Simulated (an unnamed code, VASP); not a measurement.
**LiHF2 in VASP and in the unnamed code**

File INCAR:

```
SYSTEM = LiHF2
PREC     = Accurate       ! precision mode
ENCUT    = 520            ! plane-wave cutoff, eV
EDIFF    = 1E-6           ! SCF threshold, eV
ISMEAR   = 0              ! smearing method
SIGMA    = 0.05           ! smearing width, eV
LREAL    = .False.        ! projectors in reciprocal space
LASPH    = .True.         ! aspherical terms in the spheres
NELM     = 100            ! most SCF steps
ALGO     = Normal         ! electronic algorithm
ISIF     = 2              ! what is computed and relaxed
LWAVE    = .False.        ! write WAVECAR
LCHARG   = .False.        ! write CHGCAR
GGA      = CA             ! functional
NBANDS   = 17             ! bands
```

File KPOINTS:

```
regular mesh
0
Gamma
  10 10 6
  0 0 0
```

POSCAR

```
LiHF2
1.0
    2.4860430577     -1.4431446039     -0.2428736500
    2.4860430577      1.4413636149     -0.2320567442
   -2.8576321075      0.0173332833      4.6222088918
Li H F
1 1 2
Direct
    0.0000000000      0.0000000000      0.0000000000
    0.0000000000      0.0000000000      0.5000000000
    0.1772074550      0.1772074550      0.7624074440
    0.8227925450      0.8227925450      0.2375925560
```

Input for the unnamed code:

```yaml
crystal:
  lattice:
    - [2.4860430577, -1.4431446039, -0.24287365]
    - [2.4860430577, 1.4413636149, -0.2320567442]
    - [-2.8576321075, 0.0173332833, 4.6222088918]
  atoms:
    - { symbol: Li, position: [0.0, 0.0, 0.0] }
    - { symbol: H, position: [0.0, 0.0, 0.5] }
    - { symbol: F, position: [0.177207455, 0.177207455, 0.762407444] }
    - { symbol: F, position: [0.822792545, 0.822792545, 0.237592556] }
basis:
  ecutwfc: 420
kpoints:
  mp_grid: { grid: [10, 10, 6] }
hamiltonian:
  xc: lda
scf:
  occupations: { method: gaussian, width: 0.05 }
output:
  forces: true
  stress: true
  eigenvalues: true
```

Change from the starting cell: strain +0.0075 x Voigt [0, 0, 0, 1, 0, 0], atoms carried along.

Alike in both runs: task single point; functional LDA; k mesh 10 × 10 × 6; occupations gaussian, width 0.05 eV; no spin polarisation.

|  | VASP | unnamed code |
| --- | --- | --- |
| version | VASP 6.6.1 | unnamed code |
| potentials or method | VASP PAW LDA potentials, release 64 (Li_sv, H, F), cutoff 520 eV | scalar-relativistic, plane waves, PAW |
| valence electrons in the cell | 18 | 18 |

```tsv
	VASP	unnamed code	unnamed code less VASP
gap on the k mesh at the Fermi level (eV)	8.21	8.25	+0.038
least direct gap on the mesh (eV)	8.44	8.48	+0.038
rms of the force components (eV/Å)	0.040	0.007	-0.0330
```

LDA's correlation is that of Perdew and Zunger in VASP and of Perdew and Wang (1992) in the unnamed code. Atom by atom the forces differ by 0.039 eV/Å (rms over components).

Noted on VASP's run: the cutoff is short for stress, so the pressure is rough.
